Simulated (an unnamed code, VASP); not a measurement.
## TaN: VASP beside the unnamed code

```
Ta N
1.0
     2.92399    0.00000    0.00000
    -1.46199    2.53225    0.00000
     0.17224    0.00000    2.87073
Ta N
1 1
Direct
  0.33265 0.66531 0.50000
  0.00068 0.00136 0.00000
```

Change from the starting cell: shear of c along a, cell held, atoms relaxed: +6.0 %.

Alike in both runs: functional PBEsol; k mesh 24 × 24 × 18; occupations gaussian, width 0.1 eV; no spin polarisation.

The unnamed code relaxed the structure, and its values are those at the end. VASP's run is a single point on that final structure, the one shown.

|  | VASP | unnamed code |
| --- | --- | --- |
| version | VASP 6.6.1 | unnamed code |
| potentials or method | VASP PAW PBE potentials, release 64 (Ta_pv, N) | scalar-relativistic, plane waves, PAW |
| plane-wave cutoff (eV) | 520 | 420 |
| valence electrons in the cell | 16 | 18 |

The unnamed code gave:

| Quantity | Value |
| --- | --- |
| gap on the k mesh at the Fermi level (eV) | none |
| pressure (GPa) | 1.1 |

Question: Which values does VASP return?

Answer: gap on the k mesh at the Fermi level (eV): none; pressure (GPa): 2.0.

VASP's potentials were made for PBE, not for PBEsol. A gap of «none» marks a metal or a gap that the smearing closes. The functional is the same, so the differences come from potentials, cutoffs and numerics. VASP's potentials hold 16 valence electrons a cell and the unnamed code's 18, so a difference there can come from the potentials and not from the codes. The unnamed code's warnings: stress scf threshold loose.

Spin-orbit coupling is off throughout.

Cost of the runs:

- unnamed code: 109 s of wall time on 1 thread of an Intel Xeon 6975P-C (Granite Rapids), started by `dft run input.yaml --threads 1 --pin off --max-ram 2560MiB --backend cpu --events-out ev --progress --plain --runs-dir out`.

Each run was timed once on a shared host, so it is rough. The unnamed code's time covers its whole relaxation, of 3 steps. The unnamed code was a development build.
